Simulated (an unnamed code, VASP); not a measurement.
**KBr: VASP beside the unnamed code**

File INCAR:

```
  PREC = Accurate
  ENCUT = 600
  EDIFF = 1E-6
  ISMEAR = -1
  SIGMA = 0.08
  LREAL = F
  LASPH = T
  NELM = 80
  ALGO = Normal
  ISIF = 3
  LWAVE = F
  LCHARG = F
  GGA = PE
  IBRION = 2
  NSW = 100
  EDIFFG = -0.005
```

Contents of KPOINTS:

```
regular mesh
0
Gamma
  11 11 11
```

The input POSCAR:

```
KBr
1.0
    0.0000000000      3.2195088072      3.2195088072
    3.2195088072      0.0000000000      3.2195088072
    3.2195088072      3.2195088072      0.0000000000
K Br
1 1
Direct
    0.0000000000      0.0000000000      0.0000000000
    0.2500000000      0.2500000000      0.2500000000
```

Input for the unnamed code:

```yaml
crystal:
  lattice:
    - [0.0, 3.2195088072, 3.2195088072]
    - [3.2195088072, 0.0, 3.2195088072]
    - [3.2195088072, 3.2195088072, 0.0]
  atoms:
    - { symbol: K, position: [0.0, 0.0, 0.0] }
    - { symbol: Br, position: [0.25, 0.25, 0.25] }
kpoints:
  mp_grid: { grid: [11, 11, 11] }
scf:
  occupations: { method: fermi_dirac, width: 0.08 }
hamiltonian:
  xc: pbe
  pseudopotentials: { kind: paw }
output:
  forces: true
  stress: true
relax:
  f_tol: 0.005
  max_steps: 80
  cell: {}
```

Alike in both runs: task relaxation of cell and atoms; functional PBE; k mesh 11 × 11 × 11; occupations fermi-dirac, width 0.08 eV; no spin polarisation.

```csv
,VASP,unnamed code
version,VASP 6.6.1,unnamed code
potentials or method,"VASP PAW PBE potentials, release 64 (K_sv, Br)","PAW with the unnamed code's default frozen-core files, scalar-relativistic"
plane-wave cutoff (eV),600,420
valence electrons in the cell,16,16
```

|  | VASP | unnamed code | unnamed code less VASP |
| --- | --- | --- | --- |
| relaxed volume (Å³/atom) | 51.66 | 51.26 | -0.400 |
| relaxed cell length with the largest relative difference (Å) | 5.267 | 5.253 | -0.0136 |

Noted on VASP's run: the volume moved by over 15 %.
